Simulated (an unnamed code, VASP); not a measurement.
# Two plane-wave programs on CoPtO2

```xyz
12
Lattice="2.8102 0.0000 0.0000 -1.4051 2.4337 0.0000 2.1236 0.0000 17.6966" Properties=species:S:1:pos:R:3 pbc="T T T"
Co    3.1748    0.8112   14.7472
Co    0.3539    1.6225    2.9494
Co    1.0618    0.0000    8.8483
Pt    0.0000    0.0000    0.0000
Pt    2.1130    0.8112    5.8989
Pt    1.4157    1.6225   11.7977
O     1.8060   -0.0019   15.7164
O     1.7333    1.6243   13.7780
O     1.7954    0.8093    3.9187
O     0.3176    0.0019    1.9802
O     1.0981    1.6206    9.8175
O     2.4306    0.8131    7.8791
```

Change from the starting cell: shear of c along a, cell held, atoms relaxed: +12.0 %.

Alike in both runs: functional PBEsol; k mesh 12 × 12 × 2; occupations gaussian, width 0.1 eV; no spin polarisation.

The unnamed code relaxed the structure, and its values are those at the end. VASP's run is a single point on that final structure, the one shown.

```csv
,VASP,unnamed code
version,VASP 6.6.1,unnamed code
potentials or method,"VASP PAW PBE potentials, release 64 (Co, Pt, O), cutoff 520 eV","scalar-relativistic, plane waves, PAW"
valence electrons in the cell,93,141
```

```tsv
	VASP	unnamed code	unnamed code less VASP
gap on the k mesh at the Fermi level (eV)	none	none	-
pressure (GPa)	-0.7	-0.9	-0.16
rms of the force components (eV/Å)	0.003	0.004	+0.0008
```

VASP's potentials were made for PBE, not for PBEsol. A gap of «none» marks a metal or a gap that the smearing closes. VASP's potentials hold 93 valence electrons a cell and the unnamed code's 141, so a difference there can come from the potentials and not from the codes. The unnamed code's warnings: stress scf threshold loose.

Spin-orbit coupling is off throughout.

Run times:

|  | unnamed code | VASP |
| --- | --- | --- |
| wall time | 184 s | not given |
| run on | 1 thread | 1 core |
| processor | Intel Xeon 6975P-C (Granite Rapids) | virtual AMD Turin |
| launch command | `dft run input.yaml --threads 1 --pin off --max-ram 2560MiB --backend cpu --events-out ev --progress --plain --runs-dir out` | `mpirun -np 1 vasp_std > vasp.out` |

Each run was timed once on a shared host, so it is rough. The unnamed code's time covers its whole relaxation, of 5 steps. The unnamed code was a development build.
